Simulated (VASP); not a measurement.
A run of VASP 6.6.1 is set up as follows.

The input INCAR:

```
SYSTEM = ZrRh2
PREC = Accurate
ENCUT = 520
EDIFF = 1E-6
ISMEAR = 0
SIGMA = 0.1
LREAL = .FALSE.
LASPH = .TRUE.
NELM = 60
ALGO = Fast
ISIF = 2
LWAVE = .FALSE.
LCHARG = .FALSE.
GGA = PE
NBANDS = 96
```

File KPOINTS:

```
regular mesh
0
G
  4 4 2
  0 0 0
```

POSCAR

```
ZrRh2
1.0
    5.6230195198      0.0000000000      0.0000000000
    0.0000000000      4.1409805563      0.0000000000
   -1.9594770959      0.0000000000      8.4093474698
Zr Rh
4 8
Direct
    0.0000000000      0.5000000000      0.0000000000
    0.0000000000      0.0000000000      0.5000000000
    0.4049936676      0.5000000000      0.6906258623
    0.5950063324      0.5000000000      0.3093741377
    0.6953836152      0.0000000000      0.8340874324
    0.8066302531      0.0000000000      0.1707813516
    0.8725834920      0.5000000000      0.6545143972
    0.3046163848      0.0000000000      0.1659125676
    0.1933697469      0.0000000000      0.8292186484
    0.5000000000      0.0000000000      0.5000000000
    0.5000000000      0.5000000000      0.0000000000
    0.1274165080      0.5000000000      0.3454856028
```

Potentials or basis: VASP PAW PBE potentials, release 64 (Zr_sv, Rh_pv).

Command:

```bash
$ cat potpaw_PBE.64/Zr_sv/POTCAR potpaw_PBE.64/Rh_pv/POTCAR > POTCAR
$ mpirun -np 1 vasp_std > vasp.out
```

Question: What does it give for the pressure?

Answer: 0.0 GPa.

Question: Predict the band gap on the k mesh.

Answer: Zero (bands 84 and 85 overlap by 1.09 eV).

Stress tensor (GPa, compression positive):
```
 0.60  0.00 -0.36
 0.00 -0.60  0.00
-0.36  0.00  0.05
```

Caveat: the k points lie up to 0.38 Å⁻¹ apart, too coarse for converged energies and pressures of a metal.

Time and hardware: the PBE single point behind this (12 atoms in its input) took 9.3 min (wall time) on one MPI rank of Intel Xeon Platinum 8488C (Sapphire Rapids). The host was shared with other jobs, which can slow a run.
